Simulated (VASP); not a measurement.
Here is a VASP 6.6.1 calculation.

Contents of INCAR:

```
SYSTEM = TiN
ALGO     = Normal         ! electronic algorithm
EDIFF    = 1E-6           ! SCF threshold, eV
ENCUT    = 600            ! plane-wave cutoff, eV
GGA      = PS             ! functional
GGA_COMPAT= .FALSE.      
ISIF     = 2              ! what is computed and relaxed
ISMEAR   = 0              ! smearing method
LASPH    = .TRUE.         ! aspherical terms in the spheres
LCHARG   = .FALSE.        ! write CHGCAR
LREAL    = .FALSE.        ! projectors in reciprocal space
LWAVE    = .FALSE.        ! write WAVECAR
NBANDS   = 16             ! bands
NELM     = 120            ! most SCF steps
PREC     = Accurate       ! precision mode
SIGMA    = 0.1            ! smearing width, eV
```

Contents of KPOINTS:

```
k-points
0
G
  18 18 18
  0 0 0
```

The input POSCAR:

```
TiN
1.0
    0.0000000000      2.1019444411      2.1019444411
    2.1019444411      0.0000000000      2.1019444411
    2.1019444411      2.1019444411      0.0000000000
Ti N
1 1
Direct
    0.0000000000      0.0000000000      0.0000000000
    0.5000000000      0.5000000000      0.5000000000
```

Potentials or basis: VASP PAW PBE potentials, release 64 (Ti_sv, N).

The run is started by

```console
$ cat potpaw_PBE.64/Ti_sv/POTCAR potpaw_PBE.64/N/POTCAR > POTCAR
$ mpirun -np 1 vasp_std > vasp.out
```

Question: What does it give for the pressure?

Answer: 0.3 GPa.

Question: Predict the band gap on the k mesh.

Answer: Zero (an odd number of electrons rules out a gap without spin polarisation).

Caveat: the PAW data sets were made with another functional, which shifts forces and pressure a little; an odd number of electrons without spin polarisation forces a metal; a magnetic or distorted state may lie lower.

Timing: the PBEsol single point behind this (2 atoms in its input) took 63 s of wall time on one MPI rank of Intel Xeon (Emerald Rapids). The host was shared with other jobs.
